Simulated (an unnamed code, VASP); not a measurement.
## Two plane-wave programs on K

```
K
1.0
     2.70991   -3.89398    0.00000
     2.70991    3.89398    0.00000
    -2.31130    0.00000    3.96197
K
1
Direct
  0.00000 0.00000 0.50000
```

Alike in both runs: task single point; functional PBE; k mesh 10 × 10 × 10; occupations gaussian, width 0.1 eV; no spin polarisation.

```csv
,VASP,unnamed code
version,VASP 6.6.1,unnamed code
potentials or method,"VASP PAW PBE potentials, release 64 (K_sv), cutoff 520 eV","scalar-relativistic, plane waves, PAW"
valence electrons in the cell,9,9
```

The unnamed code gave:

```
gap on the k mesh at the Fermi level (eV)                     : none
pressure (GPa)                                                : -0.3
traceless stress, the component that is largest in VASP (GPa) : -0.18
```

Task: What did VASP give for the same quantities?

Result: gap on the k mesh at the Fermi level (eV): none; pressure (GPa): -0.4; traceless stress, the component that is largest in VASP (GPa): -0.19.

A gap of «none» marks a metal or a gap that the smearing closes.

Run times:

|  | VASP | unnamed code |
| --- | --- | --- |
| wall time | not given | 19 s |
| run on | 1 core | 1 thread |
| processor | Intel Xeon 8259CL | not recorded |
| launch command | `mpirun -np 1 vasp_std > vasp.out` | `dft run input.yaml --threads 1 --pin off --max-ram 1331MiB --backend cpu --events-out ev --progress --plain --runs-dir out` |

Each run was timed once on a host shared with other jobs, which can slow it. A time includes anything else that the run computed. The unnamed code was a development build.
